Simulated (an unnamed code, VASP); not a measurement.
**One calculation of HgTe, two programs**

The input INCAR:

```
SYSTEM = HgTe
PREC     = Accurate       ! precision mode
ENCUT    = 520            ! plane-wave cutoff, eV
EDIFF    = 1E-6           ! SCF threshold, eV
ISMEAR   = 0              ! smearing method
SIGMA    = 0.15           ! smearing width, eV
LREAL    = .FALSE.        ! projectors in reciprocal space
LASPH    = .TRUE.         ! aspherical terms in the spheres
NELM     = 100            ! most SCF steps
ALGO     = Normal         ! electronic algorithm
ISIF     = 2              ! what is computed and relaxed
LWAVE    = .FALSE.        ! write WAVECAR
LCHARG   = .FALSE.        ! write CHGCAR
GGA      = PS             ! functional
NBANDS   = 16             ! bands
```

File KPOINTS:

```
regular mesh
0
G
  14 14 14
  0 0 0
```

POSCAR

```
HgTe
1.0
    0.0000000000      3.2235000000      3.2235000000
    3.2235000000      0.0000000000      3.2235000000
    3.2235000000      3.2235000000      0.0000000000
Hg Te
1 1
Direct
    0.0067164992      0.0067164992      0.0067164992
    0.7500000000      0.7500000000      0.7500000000
```

Input for the unnamed code:

```yaml
crystal:
  lattice:
    - [0.0, 3.2235, 3.2235]
    - [3.2235, 0.0, 3.2235]
    - [3.2235, 3.2235, 0.0]
  atoms:
    - { symbol: Hg, position: [0.0067164992, 0.0067164992, 0.0067164992] }
    - { symbol: Te, position: [0.75, 0.75, 0.75] }
basis:
  ecutwfc: 420
kpoints:
  mp_grid: { grid: [14, 14, 14] }
hamiltonian:
  xc: pbesol
scf:
  occupations: { method: gaussian, width: 0.15 }
output:
  forces: true
  stress: true
  eigenvalues: true
  write_density: true
  write_potential: true
  elf: true
  volumetric_format: npy
```

Change from the starting cell: all Hg atoms moved -0.075 Å, as atom 1 towards its neighbour atom 2 (Te) at 2.792 Å.

Alike in both runs: task single point; functional PBEsol; k mesh 14 × 14 × 14; occupations gaussian, width 0.15 eV; no spin polarisation.

|  | VASP | unnamed code |
| --- | --- | --- |
| version | VASP 6.6.1 | unnamed code |
| potentials or method | VASP PAW PBE potentials, release 64 (Hg, Te) | scalar-relativistic, plane waves, PAW |
| plane-wave cutoff (eV) | 520 | 420 |
| valence electrons in the cell | 18 | 36 |

```tsv
	VASP	unnamed code	unnamed code less VASP
gap on the k mesh at the Fermi level (eV)	none	none	-
pressure (GPa)	1.5	1.4	-0.12
traceless stress, the component that is largest in VASP (GPa)	-0.54	-0.53	+0.017
rms of the force components (eV/Å)	0.146	0.142	-0.0042
```

VASP's potentials were made for PBE, not for PBEsol. Atom by atom the forces differ by 0.004 eV/Å (rms over components). A gap of «none» marks a metal or a gap that the smearing closes. The functional is the same, so the differences come from potentials, cutoffs and numerics. VASP's potentials hold 18 valence electrons a cell and the unnamed code's 36, so a difference there can come from the potentials and not from the codes.

Spin-orbit coupling is off throughout.

How long it took:

- unnamed code: 59 s of wall time on 1 thread of an Arm Neoverse V1, started by `dft run input.yaml --threads 1 --pin off --max-ram 2560MiB --backend cpu --events-out ev --progress --plain --runs-dir out`.

Each run was timed once on a host shared with other jobs, which can slow it. A time includes anything else that the run computed. The unnamed code was a development build. These times show the scale of the cost.
